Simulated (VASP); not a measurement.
# In2S (Immm) in VASP: single point with PBE

Aim: the single point of In2S with PBE.

All numbers are computed with VASP 6.6.1; they aren't measurements. Logs are shortened: lines on timing, memory, paths and dates and some standing lists are left out, and cuts for length are marked.

## 1. The cell of the first run

The typed cell holds 3 atoms: a = 6.166 Å, b = 6.166 Å, c = 6.166 Å, α = 146.28°, β = 146.27°, γ = 48.44°.

The cell was generated, and may not be a known phase.

## 2. Single point, PBE

Input file INCAR:

```
PREC     = Accurate       # precision mode
ENCUT    = 500            # plane-wave cutoff, eV
EDIFF    = 1E-6           # SCF threshold, eV
ISMEAR   = 0              # smearing method
SIGMA    = 0.15           # smearing width, eV
LREAL    = F              # projectors in reciprocal space
LASPH    = T              # aspherical terms in the spheres
NELM     = 120            # most SCF steps
ALGO     = Normal         # electronic algorithm
ISIF     = 2              # what is computed and relaxed
LWAVE    = F              # write WAVECAR
LCHARG   = F              # write CHGCAR
GGA      = PE             # functional
NBANDS   = 23             # bands
GGA_COMPAT= F
```

Input file KPOINTS:

```
regular mesh
0
Gamma
  5 5 5
```

Input file POSCAR:

```
In2S
1.0
   -1.7881663116      1.7889298284      5.6228725313
    1.7881663116     -1.7889298284      5.6228725313
    1.7881663116      1.7889298284     -5.6228725313
In S
2 1
Direct
    0.3528220763      0.3528220763      0.0000000000
    0.6471779237      0.6471779237      0.0000000000
    0.0000000000      0.0000000000      0.0000000000
```

Potentials or basis: VASP PAW PBE potentials, release 64 (In_d, S).

Started as:

```console
$ cat potpaw_PBE.64/In_d/POTCAR potpaw_PBE.64/S/POTCAR > POTCAR
$ mpirun -np 1 vasp_std > vasp.out
```

OUTCAR:

```text
PREC = Accurate
   ENCUT = 500
   EDIFF = 1E-6
   ISMEAR = 0
   LREAL = F
   LASPH = T
   NELM = 120
   ISIF = 2
   GGA = PE

 ion  position               nearest neighbor table
   1  0.353  0.353  0.000-   3 3.02   3 3.02   3 3.02   3 3.02   2 3.31   2 3.43   2 3.43   2 3.43
                             2 3.43
   2  0.647  0.647  0.000-   3 3.02   3 3.02   3 3.02   3 3.02   1 3.31   1 3.43   1 3.43   1 3.43
                             1 3.43
   3  0.000  0.000  0.000-   2 3.02   2 3.02   2 3.02   1 3.02   2 3.02   1 3.02   1 3.02   1 3.02

  LATTYP: Found a body centered orthorhombic cell.
 ALAT       =     3.5763326232
 B/A-ratio  =     1.0004269831
 C/A-ratio  =     3.1444908087

  Lattice vectors:

 A1 = (  -1.7881663116,   1.7889298284,   5.6228725313)
 A2 = (   1.7881663116,  -1.7889298284,   5.6228725313)
 A3 = (   1.7881663116,   1.7889298284,  -5.6228725313)

Analysis of symmetry for initial positions (statically):
=====================================================================
 Subroutine PRICEL returns:
 Original cell was already a primitive cell.

 Routine SETGRP: Setting up the symmetry group for a
 body centered orthorhombic supercell.

 Subroutine GETGRP returns: Found  8 space group operations
 (whereof  8 operations were pure point group operations)
 out of a pool of  8 trial point group operations.

The static configuration has the point symmetry D_2h.

Analysis of symmetry for dynamics (positions and initial velocities):
=====================================================================
 Subroutine PRICEL returns:
 Original cell was already a primitive cell.

 Routine SETGRP: Setting up the symmetry group for a
 body centered orthorhombic supercell.

 Subroutine GETGRP returns: Found  8 space group operations
 (whereof  8 operations were pure point group operations)
 out of a pool of  8 trial point group operations.

The dynamic configuration has the point symmetry D_2h.

 Subroutine INISYM returns: Found  8 space group operations
 (whereof  8 operations are pure point group operations),
 and found     1 'primitive' translations

----------------------------------------------------------------------------------------

                                     Primitive cell
[... 88 lines left out ...]
   LNONCOLLINEAR =      F non collinear calculations
   LSORBIT =      F    spin-orbit coupling
   LASPH  =      T    aspherical Exc in radial PAW
   ENCUT  =  500.0 eV  36.75 Ry    6.06 a.u.  11.24 11.24 11.24*2*pi/ulx,y,z
   NELM   =    120;   NELMIN=  2; NELMDL= -5     # of ELM steps
   EDIFF  = 0.1E-05   stopping-criterion for ELM
   LREAL  =      F    real-space projection
   EDIFFG = 0.1E-04   stopping-criterion for IOM
   NSW    =      0    number of steps for IOM
   IBRION =     -1    ionic relax: 0-MD 1-quasi-New 2-CG
   NFREE  =      0    steps in history (QN), initial steepest desc. (CG)
   ISIF   =      2    stress and relaxation
   ISYM   =      2    0-nonsym 1-usesym 2-fastsym
   POTIM  = 0.5000    time-step for ionic-motion
   TEBEG  =    0.0;   TEEND  =   0.0 temperature during run
   PSTRESS=    0.0 pullay stress
   NELECT =      32.0000    total number of electrons
   NUPDOWN=      -1.0000    fix difference up-down
   EMIN   =  10.00;   EMAX   =-10.00  energy-range for DOS
   EFERMI =   0.00;   METHOD = LEGACY
   ISMEAR =     0;   SIGMA  =   0.15  broadening in eV -4-tet -1-fermi 0-gaus
   EFERMI_NEDOS =   21; number of points for ismear=-14 and -15
   IALGO  =     38    algorithm
   IMIX   =      4    mixing-type and parameters
     AMIX     =   0.40;   BMIX     =  1.00
     AMIX_MAG =   1.60;   BMIX_MAG =  1.00
  volume/ion in A,a.u.               =      23.98       161.84
  Fermi-wavevector in a.u.,A,eV,Ry     =   1.249640  2.361478 21.246869  1.561601
  Thomas-Fermi vector in A             =   2.383671
   LORBIT       =      0    0 simple, 1 ext, 2 COOP (PROOUT), +10 PAW based schemes
   GGA     = PE    functional components
   LHFCALC =     F    Hartree Fock is set to
   AEXX    =    0.0000 exact exchange contribution
   IVDW    =     0    specifies the selected vdW correction
   LEPSILON=     F    determine dielectric tensor
   LRPA    =     F    only Hartree local field effects (RPA)
 non-spin polarized calculation
 Gauss-broadening in eV      SIGMA  =   0.15
  energy-cutoff  :      500.00
  volume of cell :       71.95
 maximum number of plane-waves:      1881
 NGX is ok and might be reduce to    48

 number of electron      32.0000002 magnetization

 Free energy of the ion-electron system (eV)
  ---------------------------------------------------
  ext. energy  EPLUGINS =         0.00000000
  ---------------------------------------------------
  free energy    TOTEN  =        -9.80631097 eV

  energy without entropy =       -9.79446235  energy(sigma->0) =       -9.80038666

 E-fermi :   6.6403     XC(G=0): -10.1388

 val. band max:        6.5764282974   @ k =   0.2000   0.2000   0.2000
 cond. band min:       6.6508585765   @ k =  -0.4000  -0.2000   0.2000
 fundamental gap:      0.0744302791
 Fermi energy:         6.6402736721

 k-point     1 :       0.0000    0.0000    0.0000
  band No.  band energies     occupation
      1      -7.7962      2.00000
      2      -7.7172      2.00000
      3      -7.7107      2.00000
      4      -7.6820      2.00000
      5      -7.6426      2.00000
      6      -7.6424      2.00000
[... 613 lines left out ...]
     22      14.7071      0.00000
     23      14.9943      0.00000

 [... further k-points ...]

------------------------ aborting loop because EDIFF is reached ----------------------------------------

  FORCE on cell =-STRESS in cart. coord.  units (eV):
  Direction    XX          YY          ZZ          XY          YZ          ZX
  --------------------------------------------------------------------------------------
  -------------------------------------------------------------------------------------
  Total        0.0390038      0.0287640      0.2206015     -0.0000000      0.0000000      0.0000000
  in kB        0.8685566      0.6405318      4.9124658     -0.0000000      0.0000000      0.0000000
  external PRESSURE =       2.1405181 kB  Pullay stress =       0.0000000 kB

 VOLUME and BASIS-vectors are now :
 -----------------------------------------------------------------------------
  energy-cutoff  :      500.00
  volume of cell :       71.95
      direct lattice vectors                 reciprocal lattice vectors
    -1.788166312  1.788929828  5.622872531     0.000000000  0.279496709  0.088922521
     1.788166312 -1.788929828  5.622872531     0.279616050  0.000000000  0.088922521
     1.788166312  1.788929828 -5.622872531     0.279616050  0.279496709  0.000000000

 POSITION                                       TOTAL-FORCE (eV/Angst)
 -----------------------------------------------------------------------------------
      0.00000      0.00000      3.96775        -0.000000     -0.000000      0.010816
      0.00000      0.00000      7.27800         0.000000     -0.000000     -0.010816
      0.00000      0.00000      0.00000         0.000000      0.000000      0.000000
 -----------------------------------------------------------------------------------
    total drift:                               -0.000000     -0.000000      0.000000

  FREE ENERGIE OF THE ION-ELECTRON SYSTEM (eV)
  ---------------------------------------------------
  free  energy   TOTEN  =        -9.8063109734 eV

  energy  without entropy=       -9.7944623497  energy(sigma->0) =       -9.80038666
```

Wall time 1.7 min (1 thread of Intel Xeon 8481C, shared host); peak memory 0.32 GiB.

What came out:

```yaml
Free_energy: -9.8063 eV
Pressure: 0.2 GPa
Largest_force: 0.011 eV/Å
Band_gap_on_the_k_mesh: zero (bands 16 and 17 overlap by 0.91 eV)
```

Forces on the atoms (eV/Å):
```
In   0.000  0.000  0.011
In   0.000  0.000 -0.011
S    0.000  0.000  0.000
```

Levels at points of the mesh, in eV from the Fermi level:
```csv
k point,band 14,band 15,band 16,band 17,band 18,band 19
"(0.00, 0.00, 0.00)",-1.54,-1.54,0.21,1.64,4.16,4.17
```

Caveat: the k points lie up to 0.37 Å⁻¹ apart, too coarse for converged energies and pressures of a metal; spin-orbit coupling is left out, which moves the levels of the heavy elements.

The gap in the log of VASP goes by the Fermi energy; the results here count the filled bands.